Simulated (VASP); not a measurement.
# BN: single point with HSE06

Crystal: BN.

```
CELL_PARAMETERS angstrom
4.11208 0.00000 0.00000
1.14102 2.22635 0.00000
2.97106 -0.81903 2.07022
ATOMIC_POSITIONS crystal
B 0.00005 0.00005 0.99995
N 0.66667 0.66667 0.33333
```

```
Program             : VASP 6.6.1
Task                : single point
Functional          : HSE06
Potentials or basis : VASP PAW PBE potentials, release 64 (B, N)
Cutoff              : 520 eV
k mesh              : 3 × 3 × 3
Occupations         : gaussian, width 0.01 eV
Spin                : no spin polarisation
```

* Pressure: -1.8 GPa
* Largest force: 0.009 eV/Å
* Band gap on the k mesh: 5.77 eV (least direct gap 5.99 eV)

Forces in eV/Å, atoms in the order of the input:
```
B    0.005  0.006 -0.004
N   -0.005 -0.006  0.004
```

Stress tensor (GPa, compression positive):
```
 0.08 -1.82  1.24
-1.82 -2.51 -0.59
 1.24 -0.59 -2.97
```

Levels at points of the mesh, in eV from the valence-band top:
| k point | band 2 | band 3 | band 4 | band 5 | band 6 | band 7 |
| --- | --- | --- | --- | --- | --- | --- |
| (0.00, 0.00, 0.00) | -4.84 | -1.64 | -1.63 | 6.05 | 13.36 | 13.43 |

Wall time 32 s on 1 thread of AMD EPYC 7R43 64-Core Processor (Zen 3), on a shared host, peak memory 0.2 GiB.

Caveat: the k points lie up to 1.01 Å⁻¹ apart; the PAW data sets were made with another functional, which shifts forces and pressure a little. A k mesh can miss the band edges.
